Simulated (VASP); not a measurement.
Input of a VASP 6.6.1 run:

File INCAR:

```
  PREC = Accurate
  ENCUT = 520
  EDIFF = 1E-7
  ISMEAR = 0
  SIGMA = 0.15
  LREAL = F
  LASPH = T
  NELM = 100
  ALGO = Fast
  ISIF = 2
  LWAVE = F
  LCHARG = T
  GGA = CA
  LELF = T
  LVHAR = T
  NBANDS = 12
```

File KPOINTS:

```
Automatic mesh
0
Gamma
  22 22 22
```

File POSCAR:

```
Ti
1.0
    0.0000000000      2.2173159675      1.7587750254
    2.2173159675      0.0000000000      1.7587750254
    2.2173159675      2.2173159675      0.0000000000
Ti
1
Direct
    0.0000000000      0.0000000000      0.0000000000
```

Potentials or basis: VASP PAW LDA potentials, release 64 (Ti_sv).

Launch:

```console
$ cat potpaw_LDA.64/Ti_sv/POTCAR > POTCAR
$ mpirun -np 1 vasp_std > vasp.out
```

**Question.** Predict the pressure.

**Answer.** -8.7 GPa.

**Question.** What does it give for the band gap on the k mesh?

**Answer.** Zero (bands 6 and 7 overlap by 1.55 eV).

Stress tensor (GPa, compression positive):
```
-9.36  0.00  0.00
 0.00 -9.36  0.00
 0.00  0.00 -7.47
```

Caveat: the cell stands under tension.

The LDA single point behind this needed 2.5 min (wall time) on one MPI rank of Intel Xeon Platinum 8559C (Emerald Rapids). The host was shared with other jobs.
